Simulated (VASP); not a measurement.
AlB2As3:

```
Al B As
1.0
     3.32782    0.00000    0.00000
    -1.66391    2.88198    0.00000
     0.00000    0.00000    9.26187
Al B As
1 2 3
Direct
  0.00000 0.00000 0.00000
  0.33333 0.66667 0.66701
  0.66667 0.33333 0.33299
  0.33333 0.66667 0.22794
  0.66667 0.33333 0.77206
  0.00000 0.00000 0.50000
```

The cell was generated, and may not be a known phase.

- Program: VASP 6.6.1
- Task: relaxation of cell and atoms
- Functional: PBE
- Potentials or basis: VASP PAW PBE potentials, release 64 (Al, B, As)
- Cutoff: 600 eV
- k mesh: 12 × 12 × 4
- Occupations: gaussian, width 0.1 eV
- Spin: no spin polarisation

At the start: pressure 0.2 GPa; volume 14.80 Å³/atom.

Problem. How do energy, volume and symmetry change on relaxing?

Solution. Over 7 steps the energy falls by 2.6 meV/atom and the volume is 14.86 Å³/atom (+0.4 %); space group P-3m1 (No. 164, to 0.1 Å) before and after.

Step by step:
```tsv
step	energy change (eV)	largest force (eV/Å)	pressure (GPa)	volume (Å³)
1	0.0000	0.1855	0.23	88.83
2	-0.0145	0.0627	-0.28	89.09
3	-0.0145	0.0652	-0.29	89.10
4	-0.0151	0.0325	0.20	88.76
5	-0.0151	0.0362	0.15	88.80
6	-0.0154	0.0260	0.11	88.89
7	-0.0157	0.0027	0.02	89.14
```

Final structure:
```xyz
6
Lattice="3.3087 0.0000 0.0000 -1.6543 2.8654 0.0000 0.0000 0.0000 9.4024" Properties=species:S:1:pos:R:3 pbc="T T T"
Al    0.0000    0.0000    0.0000
B     0.0000    1.9103    6.2832
B     1.6543    0.9551    3.1192
As    0.0000    1.9103    2.1404
As    1.6543    0.9551    7.2621
As    0.0000    0.0000    4.7012
```

Cost: the PBE cell relaxation behind this (6 atoms in its input) took 12 min of wall time on one MPI rank of AMD EPYC 7571. Command: `mpirun -np 1 vasp_std > vasp.out`. The host was shared with other jobs.
